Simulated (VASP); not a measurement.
# CoPdO2 (P1) in VASP: single point with r2SCAN+U

Aim: the single point of CoPdO2 with r2SCAN+U.

Everything below comes from runs of VASP 6.6.1. Logs are shortened: lines on timing, memory, paths and dates and some standing lists are left out, and cuts for length are marked.

## 1. The cell of the first run

The typed cell holds 4 atoms: a = 2.791 Å, b = 2.887 Å, c = 6.281 Å, α = 104.64°, β = 105.59°, γ = 58.36°.

## 2. Single point, r2SCAN+U

Input file POSCAR:

```
CoPdO2
1.0
    1.3354020000      2.4495710000     -0.0595320000
   -1.4333010000      2.5060930000     -0.0327510000
   -0.0234710000     -1.7635030000      6.0278950000
Pd Co O
1 1 2
Direct
    0.9805660000      0.0136370000      0.0158910000
    0.5076760000      0.4453560000      0.5019890000
    0.0269280000      0.1935300000      0.3582090000
    0.9177200000      0.9295890000      0.6645610000
```

Input file INCAR.step1:

```
SYSTEM = CoPdO2
ALGO = Normal
EDIFF = 1E-5
ENCUT = 660
GGA = PE
GGA_COMPAT = .FALSE.
ISMEAR = 0
LASPH = .TRUE.
LCHARG = .FALSE.
LDAU = .TRUE.
LDAUJ = 0 0.9 0
LDAUL = -1 2 -1
LDAUTYPE = 1
LDAUU = 0 4.23 0
LMAXMIX = 4
LREAL = .FALSE.
LWAVE = .TRUE.
NBANDS = 24
NELM = 200
PREC = Accurate
SIGMA = 0.0469
```

Input file INCAR.step2:

```
SYSTEM = CoPdO2
ALGO = Normal
EDIFF = 1E-6
ENCUT = 660
GGA_COMPAT = .FALSE.
ISIF = 2
ISMEAR = 0
ISTART = 1
LASPH = .TRUE.
LCHARG = .FALSE.
LDAU = .TRUE.
LDAUJ = 0 0.9 0
LDAUL = -1 2 -1
LDAUPRINT = 1
LDAUTYPE = 1
LDAUU = 0 4.23 0
LMAXMIX = 4
LMIXTAU = .TRUE.
LREAL = .FALSE.
LWAVE = .FALSE.
METAGGA = R2SCAN
NBANDS = 24
NELM = 200
PREC = Accurate
SIGMA = 0.0469
```

Input file KPOINTS:

```
Automatic mesh
0
Gamma
  8 7 3
  0.5 0 0
```

Potentials or basis: VASP PAW PBE potentials, release 64 (Pd, Co, O).

The run is started by

```bash
> cat potpaw_PBE.64/Pd/POTCAR potpaw_PBE.64/Co/POTCAR potpaw_PBE.64/O/POTCAR > POTCAR
> cp INCAR.step1 INCAR
> mpirun -np 1 vasp_std > vasp.out
> cp INCAR.step2 INCAR
> mpirun -np 1 vasp_std > vasp.out
```

OUTCAR:

```text
SYSTEM = CoPdO2
   EDIFF = 1E-6
   ENCUT = 660
   ISIF = 2
   ISMEAR = 0
   ISTART = 1
   LASPH = .TRUE.
   LREAL = .FALSE.
   METAGGA = R2SCAN
   NELM = 200
   PREC = Accurate

 ion  position               nearest neighbor table
   1  0.981  0.014  0.016-   3 2.07   4 2.13   2 3.26
   2  0.508  0.445  0.502-   3 1.65   4 1.71   3 1.78   4 1.86   3 2.14   4 2.15   1 3.26
   3  0.027  0.194  0.358-   2 1.65   2 1.78   1 2.07   2 2.14
   4  0.918  0.930  0.665-   2 1.71   2 1.86   1 2.13   2 2.15

  LATTYP: Found a triclinic cell.
 ALAT       =     2.7694093704
 B/A-ratio  =     1.0425329289
 C/A-ratio  =     2.2204173445
 COS(alpha) =     0.0200805234
 COS(beta)  =     0.2016309967
 COS(gamma) =     0.5139118661

  Lattice vectors:

 A1 = (  -2.7687030000,   0.0565220000,   0.0267810000)
 A2 = (  -1.4333010000,   2.5060930000,  -0.0327510000)
 A3 = (  -1.3119310000,  -0.6860680000,  -5.9683630000)

Analysis of symmetry for initial positions (statically):
=====================================================================
 Subroutine PRICEL returns:
 Original cell was already a primitive cell.

 Routine SETGRP: Setting up the symmetry group for a
 triclinic supercell.

 Subroutine GETGRP returns: Found  1 space group operations
 (whereof  1 operations were pure point group operations)
 out of a pool of  2 trial point group operations.

The static configuration has the point symmetry C_1 .

Analysis of symmetry for dynamics (positions and initial velocities):
=====================================================================
 Subroutine PRICEL returns:
 Original cell was already a primitive cell.

 Routine SETGRP: Setting up the symmetry group for a
 triclinic supercell.

 Subroutine GETGRP returns: Found  1 space group operations
 (whereof  1 operations were pure point group operations)
[... 140 lines left out ...]
   LRPA    =     F    only Hartree local field effects (RPA)
 non-spin polarized calculation
 Gauss-broadening in eV      SIGMA  =   0.05
  energy-cutoff  :      660.00
  volume of cell :       41.11
 maximum number of plane-waves:      1596
   NGX = 11   NGY = 13   NGZ = 27

atom =   2  type =  2  l = 2

 onsite density matrix

spin component  1

  0.8217 -0.0222 -0.0029  0.2426  0.0365
 -0.0222  0.6232  0.0364 -0.0159  0.2840
 -0.0029  0.0364  0.9684  0.0151 -0.0305
  0.2426 -0.0159  0.0151  0.5993 -0.0116
  0.0365  0.2840 -0.0305 -0.0116  0.7630

spin component  2

  0.8217 -0.0222 -0.0029  0.2426  0.0365
 -0.0222  0.6232  0.0364 -0.0159  0.2840
 -0.0029  0.0364  0.9684  0.0151 -0.0305
  0.2426 -0.0159  0.0151  0.5993 -0.0116
  0.0365  0.2840 -0.0305 -0.0116  0.7630

 occupancies and eigenvectors

  o =  0.3895  v = -0.2063 -0.7425  0.0716  0.2105  0.5972  0.0000  0.0000  0.0000  0.0000  0.0000      0.0000  0.0000  0.0000  0.0000  0.0000  0.0000  0.0000  0.0000  0.0000  0.0000
  o =  0.3895  v =  0.0000  0.0000  0.0000  0.0000  0.0000 -0.2063 -0.7425  0.0716  0.2105  0.5972      0.0000  0.0000  0.0000  0.0000  0.0000  0.0000  0.0000  0.0000  0.0000  0.0000
  o =  0.4469  v =  0.4995 -0.2505  0.0521 -0.8154  0.1423  0.0000  0.0000  0.0000  0.0000  0.0000      0.0000  0.0000  0.0000  0.0000  0.0000  0.0000  0.0000  0.0000  0.0000  0.0000
  o =  0.4469  v =  0.0000  0.0000  0.0000  0.0000  0.0000  0.4995 -0.2505  0.0521 -0.8154  0.1423      0.0000  0.0000  0.0000  0.0000  0.0000  0.0000  0.0000  0.0000  0.0000  0.0000
  o =  0.9713  v =  0.0000  0.0000  0.0000  0.0000  0.0000  0.2991 -0.1951 -0.9143  0.1692 -0.0892      0.0000  0.0000  0.0000  0.0000  0.0000  0.0000  0.0000  0.0000  0.0000  0.0000
  o =  0.9713  v =  0.2991 -0.1951 -0.9143  0.1692 -0.0892  0.0000  0.0000  0.0000  0.0000  0.0000      0.0000  0.0000  0.0000  0.0000  0.0000  0.0000  0.0000  0.0000  0.0000  0.0000
  o =  0.9802  v =  0.7455 -0.1510  0.3837  0.5009 -0.1527  0.0000  0.0000  0.0000  0.0000  0.0000      0.0000  0.0000  0.0000  0.0000  0.0000  0.0000  0.0000  0.0000  0.0000  0.0000
  o =  0.9802  v =  0.0000  0.0000  0.0000  0.0000  0.0000  0.7455 -0.1510  0.3837  0.5009 -0.1527      0.0000  0.0000  0.0000  0.0000  0.0000  0.0000  0.0000  0.0000  0.0000  0.0000
  o =  0.9875  v =  0.0000  0.0000  0.0000  0.0000  0.0000 -0.2505 -0.5702  0.0951 -0.1065 -0.7693      0.0000  0.0000  0.0000  0.0000  0.0000  0.0000  0.0000  0.0000  0.0000  0.0000
  o =  0.9875  v = -0.2505 -0.5702  0.0951 -0.1065 -0.7693  0.0000  0.0000  0.0000  0.0000  0.0000      0.0000  0.0000  0.0000  0.0000  0.0000  0.0000  0.0000  0.0000  0.0000  0.0000

 number of electron      31.0000001 magnetization

 Free energy of the ion-electron system (eV)
  ---------------------------------------------------
  ext. energy  EPLUGINS =         0.00000000
  ---------------------------------------------------
  free energy    TOTEN  =       -48.68663539 eV

  energy without entropy =      -48.68460663  energy(sigma->0) =      -48.68562101

 E-fermi :   7.6544     XC(G=0): -13.2460

 val. band max:        7.5952032034   @ k =   0.3125   0.4286  -0.0000
 cond. band min:       7.6550062066   @ k =   0.3125   0.4286   0.3333
 fundamental gap:      0.0598030032
 Fermi energy:         7.6543863648

 k-point     1 :       0.0625   -0.0000    0.0000
  band No.  band energies     occupation
      1     -14.5983      2.00000
      2     -12.4657      2.00000
      3      -1.3290      2.00000
      4       0.8002      2.00000
      5       0.8885      2.00000
      6       2.5097      2.00000
[... 637 lines left out ...]
     23      21.8839      0.00000
     24      23.9446      0.00000

 [... further k-points ...]
[... 5 lines left out ...]
  --------------------------------------------------------------------------------------
  -------------------------------------------------------------------------------------
  Total        7.3832504      3.3369401      2.3145960      2.8522952     -2.7076829     -2.1368248
  in kB      287.7626381    130.0574435     90.2115224    111.1683786   -105.5321082    -83.2828762
  external PRESSURE =     169.3438680 kB  Pullay stress =       0.0000000 kB

 VOLUME and BASIS-vectors are now :
 -----------------------------------------------------------------------------
  energy-cutoff  :      660.00
  volume of cell :       41.11
      direct lattice vectors                 reciprocal lattice vectors
     1.335402000  2.449571000 -0.059532000     0.366079550  0.210192854  0.062918810
    -1.433301000  2.506093000 -0.032751000    -0.356642473  0.195784603  0.055889490
    -0.023471000 -1.763503000  6.027895000     0.001677708  0.003139627  0.166820444

 POSITION                                       TOTAL-FORCE (eV/Angst)
 -----------------------------------------------------------------------------------
      1.28953      2.40812      0.03697        -0.537901      0.432809     -0.516626
      0.02784      1.47443      2.98113        -7.307211      1.939613      2.870625
     -0.24983     -0.08074      2.15130         5.585639      0.795254     -5.059417
     -0.12245      3.40570      3.92083         2.259473     -3.167675      2.705419
 -----------------------------------------------------------------------------------
    total drift:                                0.001998      0.000522     -0.000315

  FREE ENERGIE OF THE ION-ELECTRON SYSTEM (eV)
  ---------------------------------------------------
  free  energy   TOTEN  =       -48.6866353943 eV

  energy  without entropy=      -48.6846066273  energy(sigma->0) =      -48.68562101
```

OUTCAR.step1:

```text
SYSTEM = CoPdO2
   EDIFF = 1E-5
   ENCUT = 660
   GGA = PE
   ISMEAR = 0
[... 885 lines left out ...]
      1.28953      2.40812      0.03697        -0.523965      0.411681     -0.498343
      0.02784      1.47443      2.98113        -7.012874      1.978796      2.639035
     -0.24983     -0.08074      2.15130         5.319357      0.642479     -4.709509
     -0.12245      3.40570      3.92083         2.217482     -3.032957      2.568817
 -----------------------------------------------------------------------------------
    total drift:                                0.000804     -0.000187     -0.000251

  FREE ENERGIE OF THE ION-ELECTRON SYSTEM (eV)
  ---------------------------------------------------
  free  energy   TOTEN  =       -21.7560893854 eV

  energy  without entropy=      -21.7534384022  energy(sigma->0) =      -21.75476389
```

Run time: 11 min. Hardware: 1 thread of Oxide Virtual Turin-like, shared host; peak memory 0.24 GiB.

Results:

* Free energy: -48.6866 eV
* Pressure: 16.9 GPa
* Largest force: 8.087 eV/Å
* Band gap on the k mesh: zero (an odd number of electrons rules out a gap without spin polarisation)

Forces on the atoms (eV/Å):
```
Pd  -0.538  0.433 -0.517
Co  -7.307  1.940  2.871
O    5.586  0.795 -5.059
O    2.259 -3.168  2.705
```

Stress tensor (GPa, compression positive):
```
 28.78  11.12  -8.33
 11.12  13.01 -10.55
 -8.33 -10.55   9.02
```

Levels at points of the mesh, in eV from the Fermi level:
| k point | band 12 | band 13 | band 14 | band 15 | band 16 | band 17 | band 18 | band 19 |
| --- | --- | --- | --- | --- | --- | --- | --- | --- |
| (0.06, 0.00, 0.00) | -2.51 | -1.89 | -1.56 | -1.41 | -0.81 | 2.21 | 2.68 | 3.12 |

Eigenvalues of the final occupation matrices:
```csv
site,spin,trace,eigenvalues
site 2 d,1,3.78,0.39 0.45 0.97 0.98 0.99
site 2 d,2,3.78,0.39 0.45 0.97 0.98 0.99
```

Caveat: the stress differs along the axes, from 9 to 29 GPa; the PAW data sets were made with another functional, which shifts forces and pressure a little; an odd number of electrons without spin polarisation forces a metal; a magnetic or distorted state may lie lower; the run has no spin polarisation; U without spin polarisation on a metal has little footing. Spin polarisation is off, so any magnetic state and its effect on volume and gap are missing.

The gap in the log of VASP goes by the Fermi energy; the results here count the filled bands.